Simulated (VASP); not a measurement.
# Ge (Imma) in VASP: further runs

Runs on Ge. Level: PBE. Tasks: single point.

All numbers are computed with VASP 6.6.1; they aren't measurements. Logs are shortened: lines on timing, memory, paths and dates and some standing lists are left out, and cuts for length are marked.

### 1 The cell of the first run

Symmetry: Imma, No. 74, orthorhombic system. The conventional cell has a = 4.068 Å, b = 4.080 Å, c = 5.753 Å, α = 90.00°, β = 90.00°, γ = 90.00°. Ge (site symmetry mm2) has 4 Ge at 2.49 to 2.50 Å within 3.3 Å.

### 2 Single point, PBE

INCAR

```
ALGO = Normal
EDIFF = 1E-6
ENCUT = 500
GGA = PE
GGA_COMPAT = False
ISIF = 2
ISMEAR = 0
LASPH = True
LCHARG = True
LELF = True
LREAL = False
LVHAR = True
LWAVE = False
NBANDS = 36
NELM = 120
PREC = Accurate
SIGMA = 0.1
```

KPOINTS

```
k-points
0
Gamma
  4 4 4
```

POSCAR

```
Ge
1.0
    4.0680474585      0.0000000000      0.0000000000
    0.0000000000      5.7530878882      0.0000000000
    0.0000000000      0.0000000000      4.0804378157
Ge
4
Direct
    0.0000000000      0.0000000000      0.0000000000
    0.5000000000      0.5000000000      0.5000000000
    0.0000000000      0.2500000000      0.5000000000
    0.5000000000      0.7500000000      0.0000000000
```

Potentials or basis: VASP PAW PBE potentials, release 64 (Ge_d).

Command:

```console
cat potpaw_PBE.64/Ge_d/POTCAR > POTCAR
mpirun -np 1 vasp_std > vasp.out
```

OUTCAR:

```text
EDIFF = 1E-6
   ENCUT = 500
   GGA = PE
   ISIF = 2
   ISMEAR = 0
   LASPH = True
   LREAL = False
   NELM = 120
   PREC = Accurate

 ion  position               nearest neighbor table
   1  0.000  0.000  0.000-   4 2.49   4 2.49   3 2.50   3 2.50
   2  0.500  0.500  0.500-   3 2.49   3 2.49   4 2.50   4 2.50
   3  0.000  0.250  0.500-   2 2.49   2 2.49   1 2.50   1 2.50
   4  0.500  0.750  0.000-   1 2.49   1 2.49   2 2.50   2 2.50

  LATTYP: Found a simple orthorhombic cell.
 ALAT       =     4.0680474585
 B/A-ratio  =     1.0030457750
 C/A-ratio  =     1.4142135624

  Lattice vectors:

 A1 = (  -4.0680474585,   0.0000000000,   0.0000000000)
 A2 = (   0.0000000000,   0.0000000000,   4.0804378157)
 A3 = (   0.0000000000,   5.7530878882,   0.0000000000)

Analysis of symmetry for initial positions (statically):
=====================================================================
 Subroutine PRICEL returns following result:

  LATTYP: Found a body centered orthorhombic cell.
 ALAT       =     4.0680474585
 B/A-ratio  =     1.0030457750
 C/A-ratio  =     1.4142135624

  Lattice vectors:

 A1 = (   2.0340237292,   2.8765439441,   2.0402189078)
 A2 = (  -2.0340237293,   2.8765439441,  -2.0402189078)
 A3 = (  -2.0340237293,  -2.8765439441,   2.0402189078)

   2 primitive cells build up your supercell.

 Routine SETGRP: Setting up the symmetry group for a
 simple orthorhombic supercell.

 Subroutine GETGRP returns: Found  8 space group operations
 (whereof  4 operations were pure point group operations)
 out of a pool of  8 trial point group operations.

The static configuration has the point symmetry C_2v.
 The point group associated with its full space group is D_2h.

Analysis of symmetry for dynamics (positions and initial velocities):
=====================================================================
 Subroutine PRICEL returns following result:

  LATTYP: Found a body centered orthorhombic cell.
 ALAT       =     4.0680474585
 B/A-ratio  =     1.0030457750
 C/A-ratio  =     1.4142135624

  Lattice vectors:

 A1 = (   2.0340237292,   2.8765439441,   2.0402189078)
 A2 = (  -2.0340237293,   2.8765439441,  -2.0402189078)
 A3 = (  -2.0340237293,  -2.8765439441,   2.0402189078)

   2 primitive cells build up your supercell.

 Routine SETGRP: Setting up the symmetry group for a
 simple orthorhombic supercell.

 Subroutine GETGRP returns: Found  8 space group operations
 (whereof  4 operations were pure point group operations)
 out of a pool of  8 trial point group operations.

The dynamic configuration has the point symmetry C_2v.
 The point group associated with its full space group is D_2h.

 Subroutine INISYM returns: Found  8 space group operations
 (whereof  4 operations are pure point group operations),
 and found     2 'primitive' translations

----------------------------------------------------------------------------------------

                                     Primitive cell

  volume of cell :      47.7489

  direct lattice vectors                    reciprocal lattice vectors
     2.034023729  2.876543944  2.040218908     0.000000000  0.173819698  0.245071741
    -2.034023729  2.876543944 -2.040218908    -0.245818174  0.173819698 -0.000000000
    -2.034023729 -2.876543944  2.040218908    -0.245818174 -0.000000000  0.245071741

  length of vectors
     4.071148583  4.071148583  4.071148583     0.300455397  0.301064549  0.347111989

  position of ions in fractional coordinates (direct lattice)
     0.000000000  0.000000000  0.000000000
     0.750000000  0.250000000  0.500000000

  ion indices of the primitive-cell ions
   primitive index   ion index
                 1           1
                 2           3

----------------------------------------------------------------------------------------

 KPOINTS: k-points

Automatic generation of k-mesh.
 Grid dimensions read from file:
 generate k-points for:    4    4    4

 Generating k-lattice:

  Cartesian coordinates                     Fractional coordinates (reciprocal lattice)
     0.061454544  0.000000000  0.000000000     0.250000000  0.000000000  0.000000000
     0.000000000  0.043454925  0.000000000     0.000000000  0.250000000  0.000000000
     0.000000000  0.000000000  0.061267935     0.000000000  0.000000000  0.250000000

  Length of vectors
     0.061454544  0.043454925  0.061267935

  Shift w.r.t. Gamma in fractional coordinates (k-lattice)
     0.000000000  0.000000000  0.000000000

 Subroutine IBZKPT returns following result:
 ===========================================

 Found     27 irreducible k-points:

 Following reciprocal coordinates:
            Coordinates               Weight
  0.000000  0.000000  0.000000      1.000000
  0.250000  0.000000  0.000000      2.000000
  0.500000  0.000000  0.000000      1.000000
  0.000000  0.250000  0.000000      2.000000
  0.250000  0.250000  0.000000      4.000000
  0.500000  0.250000  0.000000      2.000000
[... 16 lines left out ...]
  0.250000  0.250000  0.500000      4.000000
  0.500000  0.250000  0.500000      2.000000
 [... further k-points ...]
   k-points           NKPTS =     27   k-points in BZ     NKDIM =     27   number of bands    NBANDS=     36
   number of dos      NEDOS =    301   number of ions     NIONS =      4
   total plane-waves  NPLWV =  37800
   dimension x,y,z NGX =    30 NGY =   42 NGZ =   30
   dimension x,y,z NGXF=    60 NGYF=   84 NGZF=   60
   ions per type =               4
   NGX,Y,Z   is equivalent  to a cutoff of  12.26, 12.14, 12.22 a.u.
   NGXF,Y,Z  is equivalent  to a cutoff of  24.52, 24.27, 24.45 a.u.
 SYSTEM =  unknown system
   PREC   = accura    normal or accurate (medium, high low for compatibility)
   ISTART =      0    job   : 0-new  1-cont  2-samecut
   ICHARG =      2    charge: 1-file 2-atom 10-const
   ISPIN  =      1    spin polarized calculation?
   LNONCOLLINEAR =      F non collinear calculations
   LSORBIT =      F    spin-orbit coupling
   LASPH  =      T    aspherical Exc in radial PAW
   ENCUT  =  500.0 eV  36.75 Ry    6.06 a.u.   7.42 10.49  7.44*2*pi/ulx,y,z
   NELM   =    120;   NELMIN=  2; NELMDL= -5     # of ELM steps
   EDIFF  = 0.1E-05   stopping-criterion for ELM
   LREAL  =      F    real-space projection
   EDIFFG = 0.1E-04   stopping-criterion for IOM
   NSW    =      0    number of steps for IOM
   IBRION =     -1    ionic relax: 0-MD 1-quasi-New 2-CG
   NFREE  =      0    steps in history (QN), initial steepest desc. (CG)
   ISIF   =      2    stress and relaxation
   ISYM   =      2    0-nonsym 1-usesym 2-fastsym
   POTIM  = 0.5000    time-step for ionic-motion
   TEBEG  =    0.0;   TEEND  =   0.0 temperature during run
   PSTRESS=    0.0 pullay stress
   NELECT =      56.0000    total number of electrons
   NUPDOWN=      -1.0000    fix difference up-down
   EMIN   =  10.00;   EMAX   =-10.00  energy-range for DOS
   EFERMI =   0.00;   METHOD = LEGACY
   ISMEAR =     0;   SIGMA  =   0.10  broadening in eV -4-tet -1-fermi 0-gaus
   EFERMI_NEDOS =   21; number of points for ismear=-14 and -15
   IALGO  =     38    algorithm
   IMIX   =      4    mixing-type and parameters
     AMIX     =   0.40;   BMIX     =  1.00
     AMIX_MAG =   1.60;   BMIX_MAG =  1.00
  volume/ion in A,a.u.               =      23.87       161.11
  Fermi-wavevector in a.u.,A,eV,Ry     =   1.370270  2.589435 25.546853  1.877641
  Thomas-Fermi vector in A             =   2.496071
   LORBIT       =      0    0 simple, 1 ext, 2 COOP (PROOUT), +10 PAW based schemes
   GGA     = PE    functional components
   LHFCALC =     F    Hartree Fock is set to
   AEXX    =    0.0000 exact exchange contribution
   IVDW    =     0    specifies the selected vdW correction
   LEPSILON=     F    determine dielectric tensor
   LRPA    =     F    only Hartree local field effects (RPA)
 non-spin polarized calculation
 Gauss-broadening in eV      SIGMA  =   0.10
  energy-cutoff  :      500.00
  volume of cell :       95.50
 maximum number of plane-waves:      2477
 NGX is ok and might be reduce to    30

 number of electron      55.9999949 magnetization

 Free energy of the ion-electron system (eV)
  ---------------------------------------------------
  ext. energy  EPLUGINS =         0.00000000
  ---------------------------------------------------
  free energy    TOTEN  =       -17.89583650 eV

  energy without entropy =      -17.89070424  energy(sigma->0) =      -17.89327037

 E-fermi :   4.4772     XC(G=0):  -9.6638

 val. band max:        4.1369956576   @ k =   0.0000   0.0000   0.2500
 cond. band min:       4.4990664098   @ k =   0.0000   0.0000   0.0000
 fundamental gap:      0.3620707523
 Fermi energy:         4.4771846814

 k-point     1 :       0.0000    0.0000    0.0000
  band No.  band energies     occupation
      1     -20.2685      2.00000
      2     -20.2668      2.00000
      3     -20.2392      2.00000
      4     -20.2366      2.00000
      5     -20.2294      2.00000
      6     -20.2093      2.00000
[... 28 lines left out ...]
     35      10.8055      0.00000
     36      13.6013      0.00000

 k-point     2 :       0.2500    0.0000    0.0000
  band No.  band energies     occupation
      1     -20.2807      2.00000
      2     -20.2673      2.00000
      3     -20.2522      2.00000
      4     -20.2413      2.00000
      5     -20.2327      2.00000
      6     -20.1924      2.00000
[... 28 lines left out ...]
     35      11.3854      0.00000
     36      11.6190      0.00000

 k-point     3 :       0.5000    0.0000    0.0000
  band No.  band energies     occupation
      1     -20.2690      2.00000
      2     -20.2690      2.00000
      3     -20.2649      2.00000
      4     -20.2649      2.00000
      5     -20.1966      2.00000
      6     -20.1966      2.00000
[... 28 lines left out ...]
     35       9.6385      0.00000
     36       9.6385      0.00000
[... 742 lines left out ...]
 k-point    23 :       0.2500    0.2500    0.5000
  band No.  band energies     occupation
      1     -20.2749      2.00000
      2     -20.2749      2.00000
      3     -20.2606      2.00000
      4     -20.2606      2.00000
      5     -20.2020      2.00000
      6     -20.2020      2.00000
[... 28 lines left out ...]
     35      10.5507      0.00000
     36      10.5507      0.00000

 k-point    24 :       0.5000    0.2500    0.5000
  band No.  band energies     occupation
      1     -20.2702      2.00000
      2     -20.2702      2.00000
      3     -20.2702      2.00000
      4     -20.2702      2.00000
      5     -20.1740      2.00000
      6     -20.1740      2.00000
[... 28 lines left out ...]
     35      11.8356      0.00000
     36      11.8356      0.00000

 [... further k-points ...]

------------------------ aborting loop because EDIFF is reached ----------------------------------------

  FORCE on cell =-STRESS in cart. coord.  units (eV):
  Direction    XX          YY          ZZ          XY          YZ          ZX
  --------------------------------------------------------------------------------------
  -------------------------------------------------------------------------------------
  Total        0.6422295     -0.3421526      0.4229599      0.0000000      0.0000000      0.0000000
  in kB       10.7747455     -5.7403272      7.0960391      0.0000000      0.0000000      0.0000000
  external PRESSURE =       4.0434858 kB  Pullay stress =       0.0000000 kB

 VOLUME and BASIS-vectors are now :
 -----------------------------------------------------------------------------
  energy-cutoff  :      500.00
  volume of cell :       95.50
      direct lattice vectors                 reciprocal lattice vectors
     4.068047458  0.000000000  0.000000000     0.245818174  0.000000000  0.000000000
     0.000000000  5.753087888  0.000000000     0.000000000  0.173819698  0.000000000
     0.000000000  0.000000000  4.080437816     0.000000000  0.000000000  0.245071741

 POSITION                                       TOTAL-FORCE (eV/Angst)
 -----------------------------------------------------------------------------------
      0.00000      0.00000      0.00000        -0.000000      0.027712      0.000000
      2.03402      2.87654      2.04022         0.000000      0.027712      0.000000
      0.00000      1.43827      2.04022        -0.000000     -0.027712     -0.000000
      2.03402      4.31482      0.00000        -0.000000     -0.027712     -0.000000
 -----------------------------------------------------------------------------------
    total drift:                                0.000000      0.000000      0.000000

  FREE ENERGIE OF THE ION-ELECTRON SYSTEM (eV)
  ---------------------------------------------------
  free  energy   TOTEN  =       -17.8958364995 eV

  energy  without entropy=      -17.8907042361  energy(sigma->0) =      -17.89327037
```

Wall time 1.9 min (1 thread of Oxide Virtual Turin-like, shared host); peak memory 0.18 GiB.

Results:

| Quantity | Value |
| --- | --- |
| Free energy | -17.8958 eV |
| Pressure | 0.4 GPa |
| Largest force | 0.028 eV/Å |
| Band gap on the k mesh | 0.01 eV |

Forces on the atoms (eV/Å):
```
Ge   0.000  0.028  0.000
Ge   0.000  0.028  0.000
Ge   0.000 -0.028  0.000
Ge   0.000 -0.028  0.000
```

Caveat: the smearing spreads over this small gap.

### 3 Single point, PBE

INCAR

```
SYSTEM = Ge
PREC     = Accurate       ! precision mode
ENCUT    = 500            ! plane-wave cutoff, eV
EDIFF    = 1E-6           ! SCF threshold, eV
ISMEAR   = 0              ! smearing method
SIGMA    = 0.1            ! smearing width, eV
LREAL    = .FALSE.        ! projectors in reciprocal space
LASPH    = .TRUE.         ! aspherical terms in the spheres
NELM     = 120            ! most SCF steps
ALGO     = Normal         ! electronic algorithm
ISIF     = 2              ! what is computed and relaxed
LWAVE    = .FALSE.        ! write WAVECAR
LCHARG   = .FALSE.        ! write CHGCAR
GGA      = PE             ! functional
NBANDS   = 36             ! bands
GGA_COMPAT= .FALSE.
```

KPOINTS

```
Automatic mesh
0
G
  10 8 10
  0 0 0
```

POSCAR

```
Ge
1.0
    4.0680474585      0.0000000000      0.0000000000
    0.0000000000      5.7530878882      0.0000000000
    0.0000000000      0.0000000000      4.0776655728
Ge
4
Direct
    0.0000000000      0.0001432658      0.0000000000
    0.5000000000      0.5001432658      0.5000000000
    0.0000000000      0.2498567342      0.5000000000
    0.5000000000      0.7498567342      0.0000000000
```

Potentials or basis: VASP PAW PBE potentials, release 64 (Ge_d).

Command:

```console
cat potpaw_PBE.64/Ge_d/POTCAR > POTCAR
mpirun -np 1 vasp_std > vasp.out
```

Wall time 9.5 min (1 thread of Oxide Virtual Turin-like, shared host); peak memory 0.45 GiB.

Results (log left out):

```
Free energy            : -18.0717 eV
Pressure               : 0.0 GPa
Band gap on the k mesh : zero (filled and empty bands touch)
```

Stress tensor (GPa, compression positive):
```
 0.14  0.00  0.00
 0.00  0.05  0.00
 0.00  0.00 -0.12
```

Levels at points of the mesh, in eV from the Fermi level:
```tsv
k point	band 24	band 25	band 26	band 27	band 28	band 29	band 30	band 31	band 32	band 33
(0.00, 0.00, 0.00)	-2.91	-2.88	-0.43	-0.01	0.01	0.01	0.80	0.83	2.52	2.53
(0.50, 0.00, 0.00)	-6.43	-3.62	-3.62	-1.43	-1.43	1.84	1.84	4.67	4.67	4.94
(0.00, 0.50, 0.00)	-4.73	-1.92	-1.92	-1.90	-1.90	1.06	1.06	2.61	2.61	5.63
(0.50, 0.50, 0.00)	-7.36	-1.34	-1.34	-1.32	-1.32	0.02	0.02	3.71	3.71	3.72
(0.00, 0.00, 0.50)	-6.43	-3.63	-3.63	-1.41	-1.41	1.87	1.87	4.68	4.68	4.95
(0.50, 0.00, 0.50)	-8.69	-2.89	-2.89	-2.89	-2.89	0.82	0.82	0.82	0.82	9.09
(0.00, 0.50, 0.50)	-7.36	-1.32	-1.32	-1.32	-1.32	0.04	0.04	3.73	3.73	3.73
(0.50, 0.50, 0.50)	-8.61	-3.66	-3.66	-3.66	-3.66	4.13	4.13	4.13	4.13	4.70
```

Caveat: semilocal functionals underestimate gaps, and a narrow one can read as zero.

### 4 Single point, PBE

INCAR

```
  ALGO = Normal
  EDIFF = 1E-6
  ENCUT = 500
  GGA = PE
  GGA_COMPAT = False
  ISIF = 2
  ISMEAR = 0
  LASPH = True
  LCHARG = False
  LREAL = False
  LWAVE = False
  NBANDS = 36
  NELM = 120
  PREC = Accurate
  SIGMA = 0.1
```

KPOINTS

```
k-points
0
Gamma
  10 8 10
```

POSCAR

```
Ge
1.0
    4.0680474585      0.0000000000      0.0000000000
    0.0000000000      5.7530878882      0.0000000000
    0.0000000000      0.0000000000      4.0804378157
Ge
4
Direct
    0.0000000000      0.0000000000      0.0000000000
    0.5000000000      0.5000000000      0.5000000000
    0.0000000000      0.2500000000      0.5000000000
    0.5000000000      0.7500000000      0.0000000000
```

Command:

```console
cat potpaw_PBE.64/Ge_d/POTCAR > POTCAR
mpirun -np 1 vasp_std > vasp.out
```

Run time: 8.9 min. Hardware: 1 thread of Oxide Virtual Turin-like, shared host; peak memory 0.45 GiB.

It converged, with:

```
Free energy            : -18.0717 eV
Pressure               : 0.0 GPa
Largest force          : 0.023 eV/Å
Band gap on the k mesh : 0.01 eV
```

Forces on the atoms (eV/Å):
```
Ge   0.000  0.023  0.000
Ge   0.000  0.023  0.000
Ge   0.000 -0.023  0.000
Ge   0.000 -0.023  0.000
```

Stress tensor (GPa, compression positive):
```
 0.18  0.00  0.00
 0.00  0.03  0.00
 0.00  0.00 -0.25
```

Levels at points of the mesh, in eV from the valence-band top:
```
           k point  band 25  band 26  band 27  band 28  band 29  band 30  band 31  band 32
(0.00, 0.00, 0.00)    -2.88    -0.44     0.00     0.00     0.01     0.80     0.83     2.51
(0.50, 0.00, 0.00)    -3.62    -3.62    -1.43    -1.43     1.83     1.83     4.66     4.66
(0.00, 0.50, 0.00)    -1.92    -1.92    -1.90    -1.90     1.06     1.06     2.61     2.61
(0.50, 0.50, 0.00)    -1.33    -1.33    -1.32    -1.32     0.02     0.02     3.70     3.70
(0.00, 0.00, 0.50)    -3.62    -3.62    -1.41    -1.41     1.86     1.86     4.69     4.69
(0.50, 0.00, 0.50)    -2.89    -2.89    -2.89    -2.89     0.82     0.82     0.82     0.82
(0.00, 0.50, 0.50)    -1.32    -1.32    -1.31    -1.31     0.04     0.04     3.72     3.72
(0.50, 0.50, 0.50)    -3.65    -3.65    -3.65    -3.65     4.13     4.13     4.13     4.13
```

Caveat: the smearing spreads over this small gap. A k mesh can miss the band edges.

### 5 Summary

```tsv
cell	k mesh	gap on the mesh (eV)	pressure (GPa)	largest force (eV/Å)
a = 4.068, b = 5.753, c = 4.080 Å, 4 atoms, atomic positions A	4 × 4 × 4	0.01	0.4	0.03
a = 4.068, b = 5.753, c = 4.078 Å, 4 atoms, atomic positions B	10 × 8 × 10	none	0.0	-
a = 4.068, b = 5.753, c = 4.080 Å, 4 atoms, atomic positions A	10 × 8 × 10	0.01	0.0	0.02
```

Alike in all rows: task single point; level PBE; potentials or basis VASP PAW PBE potentials, release 64 (Ge_d); no spin polarisation; cutoff (eV) 500; smearing gaussian 0.1 eV.

Caveats: the smearing spreads over this small gap (at least some runs); semilocal functionals underestimate gaps, and a narrow one can read as zero (at least some runs).

Total energies depend on the potentials used, so only differences within one code and one set of settings carry meaning.

The gap in the log of VASP goes by the Fermi energy; the results here count the filled bands.